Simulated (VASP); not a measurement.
# ZnO (P6_3mc) in VASP: single point with PBE+D3(BJ)

Aim: the single point of ZnO with PBE+D3(BJ).

Everything below comes from runs of VASP 6.6.1. Logs are shortened: lines on timing, memory, paths and dates and some standing lists are left out, and cuts for length are marked.

**1. The cell of the first run**

Symmetry: P6_3mc, No. 186, hexagonal system. Conventional cell: a = 3.255 Å, b = 3.255 Å, c = 5.257 Å, α = 90.00°, β = 90.00°, γ = 120.00°. Zn (site symmetry 3m) has 4 O at 1.98 to 1.99 Å within 2.6 Å. Within 2.6 Å of O (site symmetry 3m) lie 4 Zn at 1.98 to 1.99 Å.

**2. Single point, PBE+D3(BJ)**

The input, INCAR:

```
PREC = Accurate
ENCUT = 600
EDIFF = 1E-6
ISMEAR = 0
SIGMA = 0.02
LREAL = False
LASPH = True
NELM = 120
ALGO = Normal
ISIF = 2
LWAVE = False
LCHARG = False
GGA = PE
IVDW = 12
NBANDS = 26
GGA_COMPAT = False
```

The input, KPOINTS:

```
Automatic mesh
0
Gamma
  9 9 6
```

The input, POSCAR:

```
ZnO
1.0
    3.2553199910      0.0000000000      0.0000000000
   -1.6276599955      2.8191898096      0.0000000000
    0.0000000000      0.0000000000      5.2570467678
Zn O
2 2
Direct
    0.3333333333      0.6666666667     -0.0009299543
    0.6666666667      0.3333333333      0.4990700457
    0.3333333333      0.6666666667      0.3779299543
    0.6666666667      0.3333333333      0.8779299543
```

Potentials or basis: VASP PAW PBE potentials, release 64 (Zn, O).

Command:

```console
$ cat potpaw_PBE.64/Zn/POTCAR potpaw_PBE.64/O/POTCAR > POTCAR
$ mpirun -np 1 vasp_std > vasp.out
```

OUTCAR:

```text
PREC = Accurate
   ENCUT = 600
   EDIFF = 1E-6
   ISMEAR = 0
   LREAL = False
   LASPH = True
   NELM = 120
   ISIF = 2
   GGA = PE
   IVDW = 12
 IVDW          = 12

 ion  position               nearest neighbor table
   1  0.333  0.667  0.999-   4 1.98   4 1.98   4 1.98   3 1.99
   2  0.667  0.333  0.499-   3 1.98   3 1.98   3 1.98   4 1.99
   3  0.333  0.667  0.378-   2 1.98   2 1.98   2 1.98   1 1.99
   4  0.667  0.333  0.878-   1 1.98   1 1.98   1 1.98   2 1.99

  LATTYP: Found a hexagonal cell.
 ALAT       =     3.2553199910
 C/A-ratio  =     1.6149093737

  Lattice vectors:

 A1 = (   3.2553199910,   0.0000000000,   0.0000000000)
 A2 = (  -1.6276599955,   2.8191898096,   0.0000000000)
 A3 = (   0.0000000000,   0.0000000000,   5.2570467678)

Analysis of symmetry for initial positions (statically):
=====================================================================
 Subroutine PRICEL returns:
 Original cell was already a primitive cell.

 Routine SETGRP: Setting up the symmetry group for a
 hexagonal supercell.

 Subroutine GETGRP returns: Found 12 space group operations
 (whereof  6 operations were pure point group operations)
 out of a pool of 24 trial point group operations.

The static configuration has the point symmetry C_3v.
 The point group associated with its full space group is C_6v.

Analysis of symmetry for dynamics (positions and initial velocities):
=====================================================================
 Subroutine PRICEL returns:
 Original cell was already a primitive cell.

 Routine SETGRP: Setting up the symmetry group for a
 hexagonal supercell.

 Subroutine GETGRP returns: Found 12 space group operations
 (whereof  6 operations were pure point group operations)
 out of a pool of 24 trial point group operations.

The dynamic configuration has the point symmetry C_3v.
 The point group associated with its full space group is C_6v.

 Subroutine INISYM returns: Found 12 space group operations
 (whereof  6 operations are pure point group operations),
 and found     1 'primitive' translations

----------------------------------------------------------------------------------------

                                     Primitive cell

  volume of cell :      48.2458

  direct lattice vectors                    reciprocal lattice vectors
[... 90 lines left out ...]
   NELM   =    120;   NELMIN=  2; NELMDL= -5     # of ELM steps
   EDIFF  = 0.1E-05   stopping-criterion for ELM
   LREAL  =      F    real-space projection
   EDIFFG = 0.1E-04   stopping-criterion for IOM
   NSW    =      0    number of steps for IOM
   IBRION =     -1    ionic relax: 0-MD 1-quasi-New 2-CG
   NFREE  =      0    steps in history (QN), initial steepest desc. (CG)
   ISIF   =      2    stress and relaxation
   ISYM   =      2    0-nonsym 1-usesym 2-fastsym
   POTIM  = 0.5000    time-step for ionic-motion
   TEBEG  =    0.0;   TEEND  =   0.0 temperature during run
   PSTRESS=    0.0 pullay stress
   NELECT =      36.0000    total number of electrons
   NUPDOWN=      -1.0000    fix difference up-down
   EMIN   =  10.00;   EMAX   =-10.00  energy-range for DOS
   EFERMI =   0.00;   METHOD = LEGACY
   ISMEAR =     0;   SIGMA  =   0.02  broadening in eV -4-tet -1-fermi 0-gaus
   EFERMI_NEDOS =   21; number of points for ismear=-14 and -15
   IALGO  =     38    algorithm
   IMIX   =      4    mixing-type and parameters
     AMIX     =   0.40;   BMIX     =  1.00
     AMIX_MAG =   1.60;   BMIX_MAG =  1.00
  volume/ion in A,a.u.               =      12.06        81.39
  Fermi-wavevector in a.u.,A,eV,Ry     =   1.484872  2.806001 29.998740  2.204845
  Thomas-Fermi vector in A             =   2.598355
   LORBIT       =      0    0 simple, 1 ext, 2 COOP (PROOUT), +10 PAW based schemes
   GGA     = PE    functional components
   LHFCALC =     F    Hartree Fock is set to
   AEXX    =    0.0000 exact exchange contribution
   IVDW    =    12    specifies the selected vdW correction
   LEPSILON=     F    determine dielectric tensor
   LRPA    =     F    only Hartree local field effects (RPA)
 non-spin polarized calculation
 Gauss-broadening in eV      SIGMA  =   0.02
  energy-cutoff  :      600.00
  volume of cell :       48.25
 maximum number of plane-waves:      1641
 NGX is ok and might be reduce to    28

 number of electron      36.0000013 magnetization

 Free energy of the ion-electron system (eV)
  ---------------------------------------------------
  ext. energy  EPLUGINS =         0.00000000
  ---------------------------------------------------
  free energy    TOTEN  =       -17.84792345 eV

  energy without entropy =      -17.84792345  energy(sigma->0) =      -17.84792345

 E-fermi :   1.1662     XC(G=0): -10.8397

 val. band max:        1.0847597249   @ k =   0.0000   0.0000   0.0000
 cond. band min:       1.8448631834   @ k =   0.0000   0.0000   0.0000
 fundamental gap:      0.7601034585
 Fermi energy:         1.1661537827

 k-point     1 :       0.0000    0.0000    0.0000
  band No.  band energies     occupation
      1     -16.9027      2.00000
      2     -16.2044      2.00000
      3      -4.5499      2.00000
      4      -4.5499      2.00000
      5      -4.5109      2.00000
      6      -4.4631      2.00000
[... 685 lines left out ...]
     25      14.4499      0.00000
     26      15.3359      0.00000

 [... further k-points ...]

------------------------ aborting loop because EDIFF is reached ----------------------------------------

 Edisp (eV)   -0.88465

 E8    (eV) :    -0.3338

  FORCE on cell =-STRESS in cart. coord.  units (eV):
  Direction    XX          YY          ZZ          XY          YZ          ZX
  --------------------------------------------------------------------------------------
  -------------------------------------------------------------------------------------
  Total       0.23561     0.23561     0.23191     0.00000     0.00000     0.00000
  in kB       7.82418     7.82418     7.70140     0.00000     0.00000     0.00000
  external pressure =        7.78 kB  Pullay stress =        0.00 kB

 VOLUME and BASIS-vectors are now :
 -----------------------------------------------------------------------------
  energy-cutoff  :      600.00
  volume of cell :       48.25
      direct lattice vectors                 reciprocal lattice vectors
     3.255319991  0.000000000  0.000000000     0.307189463  0.177355919  0.000000000
    -1.627659995  2.819189810  0.000000000     0.000000000  0.354711838  0.000000000
     0.000000000  0.000000000  5.257046768     0.000000000  0.000000000  0.190220868

 POSITION                                       TOTAL-FORCE (eV/Angst)
 -----------------------------------------------------------------------------------
     -0.00000      1.87946      5.25216        -0.000000     -0.000000      0.000946
      1.62766      0.93973      2.62363         0.000000      0.000000      0.000946
     -0.00000      1.87946      1.98680         0.000000      0.000000     -0.000946
      1.62766      0.93973      4.61532        -0.000000      0.000000     -0.000946
 -----------------------------------------------------------------------------------
    total drift:                                0.000000      0.000001      0.001244

  FREE ENERGIE OF THE ION-ELECTRON SYSTEM (eV)
  ---------------------------------------------------
  free  energy   TOTEN  =       -18.7325710023 eV

  energy  without entropy=      -18.7325710023  energy(sigma->0) =      -18.73257100
```

stdout:

```text
POSCAR found type information on POSCAR ZnO
 POSCAR found :  2 types and       4 ions
 scaLAPACK will be used
 LDA part: xc-table for (Slater+PW92), standard interpolation
 POSCAR, INCAR and KPOINTS ok, starting setup
 FFT: planning ... GRIDC
 FFT: planning ... GRID_SOFT
 FFT: planning ... GRID
 WAVECAR not read
 entering main loop
```

Wall time 67 s (1 thread of Intel Xeon (Emerald Rapids), shared host); peak memory 0.21 GiB.

What came out:

* Free energy: -18.7326 eV
* Pressure: 0.8 GPa
* Band gap on the k mesh: 0.76 eV
* Dispersion energy per atom: -0.221 eV

Levels at points of the mesh, in eV from the valence-band top:
```tsv
k point	band 15	band 16	band 17	band 18	band 19	band 20	band 21	band 22
(0.00, 0.00, 0.00)	-0.78	-0.08	0.00	0.00	0.76	5.18	8.14	12.85
(0.00, 0.00, 0.50)	-0.38	-0.38	-0.38	-0.38	3.41	3.41	10.00	10.00
```

Caveat: semilocal functionals underestimate gaps, and a narrow one can read as zero.
